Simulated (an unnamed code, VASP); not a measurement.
# One calculation of SiO2, two programs

Contents of POSCAR:

```
SiO2
1.0
    7.1600000000      0.0000000000      0.0000000000
    0.0000000000      7.1600000000      0.0000000000
    0.0000000000      0.0000000000      7.1600000000
Si O
8 16
Direct
    0.2807082821      0.2807082821      0.2807082821
    0.2192917179      0.7192917179      0.7807082821
    0.7807082821      0.2192917179      0.7192917179
    0.7192917179      0.7807082821      0.2192917179
    1.0205837188      1.0205837188      1.0205837188
    0.4794162812     -0.0205837188      0.5205837188
    0.5205837188      0.4794162812     -0.0205837188
   -0.0205837188      0.5205837188      0.4794162812
    0.1505389581      0.1505389581      0.1505389581
    0.3494610419      0.8494610419      0.6505389581
    0.6505389581      0.3494610419      0.8494610419
    0.8494610419      0.6505389581      0.3494610419
    0.6398190185      0.6615813720      0.0434329365
    0.8601809815      0.3384186280      0.5434329365
    0.1398190185      0.8384186280      0.9565670635
    0.3601809815      0.1615813720      0.4565670635
    0.0434329365      0.6398190185      0.6615813720
    0.5434329365      0.8601809815      0.3384186280
    0.9565670635      0.1398190185      0.8384186280
    0.4565670635      0.3601809815      0.1615813720
    0.6615813720      0.0434329365      0.6398190185
    0.3384186280      0.5434329365      0.8601809815
    0.8384186280      0.9565670635      0.1398190185
    0.1615813720      0.4565670635      0.3601809815
```

The input INCAR.step1:

```
PREC = Accurate
ENCUT = 520
ISMEAR = -1
SIGMA = 0.02
LREAL = Auto
LASPH = T
NELM = 60
NBANDS = 82
GGA = PE
ALGO = Normal
EDIFF = 1E-4
LWAVE = T
LCHARG = F
```

INCAR.step2

```
PREC = Accurate
ENCUT = 520
EDIFF = 1E-8
ISMEAR = -1
SIGMA = 0.02
LREAL = Auto
LASPH = T
NELM = 60
ALGO = Normal
ISIF = 2
LWAVE = F
LCHARG = F
METAGGA = R2SCAN
LMIXTAU = T
LEFG = T
NBANDS = 82
ISTART = 1
```

KPOINTS

```
Automatic mesh
0
Gamma
  4 4 4
```

Input for the unnamed code:

```yaml
crystal:
  lattice:
    - [7.16, 0.0, 0.0]
    - [0.0, 7.16, 0.0]
    - [0.0, 0.0, 7.16]
  atoms:
    - { symbol: Si, position: [0.2807082821, 0.2807082821, 0.2807082821] }
    - { symbol: Si, position: [0.2192917179, 0.7192917179, 0.7807082821] }
    - { symbol: Si, position: [0.7807082821, 0.2192917179, 0.7192917179] }
    - { symbol: Si, position: [0.7192917179, 0.7807082821, 0.2192917179] }
    - { symbol: Si, position: [1.0205837188, 1.0205837188, 1.0205837188] }
    - { symbol: Si, position: [0.4794162812, -0.0205837188, 0.5205837188] }
    - { symbol: Si, position: [0.5205837188, 0.4794162812, -0.0205837188] }
    - { symbol: Si, position: [-0.0205837188, 0.5205837188, 0.4794162812] }
    - { symbol: O, position: [0.1505389581, 0.1505389581, 0.1505389581] }
    - { symbol: O, position: [0.3494610419, 0.8494610419, 0.6505389581] }
    - { symbol: O, position: [0.6505389581, 0.3494610419, 0.8494610419] }
    - { symbol: O, position: [0.8494610419, 0.6505389581, 0.3494610419] }
    - { symbol: O, position: [0.6398190185, 0.661581372, 0.0434329365] }
    - { symbol: O, position: [0.8601809815, 0.338418628, 0.5434329365] }
    - { symbol: O, position: [0.1398190185, 0.838418628, 0.9565670635] }
    - { symbol: O, position: [0.3601809815, 0.161581372, 0.4565670635] }
    - { symbol: O, position: [0.0434329365, 0.6398190185, 0.661581372] }
    - { symbol: O, position: [0.5434329365, 0.8601809815, 0.338418628] }
    - { symbol: O, position: [0.9565670635, 0.1398190185, 0.838418628] }
    - { symbol: O, position: [0.4565670635, 0.3601809815, 0.161581372] }
    - { symbol: O, position: [0.661581372, 0.0434329365, 0.6398190185] }
    - { symbol: O, position: [0.338418628, 0.5434329365, 0.8601809815] }
    - { symbol: O, position: [0.838418628, 0.9565670635, 0.1398190185] }
    - { symbol: O, position: [0.161581372, 0.4565670635, 0.3601809815] }
kpoints:
  mp_grid: { grid: [4, 4, 4] }
scf:
  occupations: { method: fermi_dirac, width: 0.02 }
hamiltonian:
  xc: r2scan
  pseudopotentials: { kind: paw }
output:
  forces: true
  stress: true
  populations: true
  efg: { quadrupole_moments_barn: { O: -0.02558 }, contact_densities: true }
  write_density: true
  write_potential: true
  elf: true
  volumetric_format: npy
```

Alike in both runs: task electric field gradients; functional r2SCAN; k mesh 4 × 4 × 4; occupations fermi-dirac, width 0.02 eV; no spin polarisation.

```csv
,VASP,unnamed code
version,VASP 6.6.1,unnamed code
potentials or method,"VASP PAW PBE potentials, release 64 (Si, O)","plane-wave PAW, scalar-relativistic"
plane-wave cutoff (eV),520,500
valence electrons in the cell,128,128
```

The unnamed code gave:

| Quantity | Value |
| --- | --- |
| gap on the k mesh at the Fermi level (eV) | 6.30 |
| pressure (GPa) | -3.5 |
| rms of the force components (eV/Å) | 0.105 |
| size of Vzz on the site where it differs most (V/Å²) | 104.8 |

Q: What did VASP give for the same quantities?

A: gap on the k mesh at the Fermi level (eV): 6.29; pressure (GPa): -3.4; rms of the force components (eV/Å): 0.105; size of Vzz on the site where it differs most (V/Å²): 99.0.

VASP's potentials were made for PBE, not for r2SCAN. Atom by atom the forces differ by 0.009 eV/Å (rms over components). With one functional, cell and mesh, what is left measures potentials, basis and numerics.

Cost of the runs:

|  | unnamed code | VASP |
| --- | --- | --- |
| wall time | 18 s | not given |
| run on | 4 threads | 1 core |
| processor | Intel Xeon 6975P-C (Granite Rapids) | Intel Xeon 6975P-C (Granite Rapids) |
| launch command | `dft run input.yaml --threads 4 --pin off --max-ram 8192MiB --backend cpu --events-out ev --progress --plain --runs-dir out` | `mpirun -np 1 vasp_std > vasp.out` |

Each run was timed once on a host shared with other jobs, which can slow it. A time includes anything else that the run computed. The unnamed code was a development build. These times show the scale of the cost.
